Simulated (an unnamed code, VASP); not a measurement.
# One calculation of Fe, two programs

```
Fe
1.0
     3.06944    0.00000    0.00000
    -1.53472    2.65821    0.00000
     0.00000    0.00000    4.91907
Fe
2
Direct
  0.33333 0.66667 0.25000
  0.66667 0.33333 0.75000
```

Alike in both runs: task single point; functional PBE; k mesh 6 × 6 × 4; occupations gaussian, width 0.1 eV; collinear spin.

|  | VASP | unnamed code |
| --- | --- | --- |
| version | VASP 6.6.1 | unnamed code |
| potentials or method | VASP PAW PBE potentials, release 64 (Fe) | scalar-relativistic, plane waves, PAW |
| plane-wave cutoff (eV) | 520 | 420 |
| valence electrons in the cell | 16 | 32 |

|  | VASP | unnamed code | unnamed code less VASP |
| --- | --- | --- | --- |
| gap on the k mesh at the Fermi level (eV) | none | none | - |
| pressure (GPa) | -25.5 | -25.8 | -0.36 |
| traceless stress, the component that is largest in VASP (GPa) | 1.54 | 1.41 | -0.123 |
| net moment per atom (μB) | 3.04 | 3.05 | +0.012 |
| size of the moment on the site where the two differ most (μB) | 3.10 | 3.15 | +0.052 |

Site moments also hang on the region over which each program counts them. A gap of «none» marks a metal or a gap that the smearing closes. VASP's potentials hold 16 valence electrons a cell and the unnamed code's 32, so a difference there can come from the potentials and not from the codes.

The k mesh is coarse, so the values compare programs but aren't converged.

How long it took:

|  | VASP | unnamed code |
| --- | --- | --- |
| wall time | not given | 6.7 s |
| run on | 1 core | 1 thread |
| processor | Intel Xeon 6975P-C (Granite Rapids) | not recorded |
| launch command | `mpirun -np 1 vasp_std > vasp.out` | `dft run input.yaml --threads 1 --pin off --max-ram 1331MiB --backend cpu --events-out ev --progress --plain --runs-dir out` |

Each run was timed once on a shared host, so it is rough. A time includes anything else that the run computed. The unnamed code was a development build. These times show the scale of the cost.
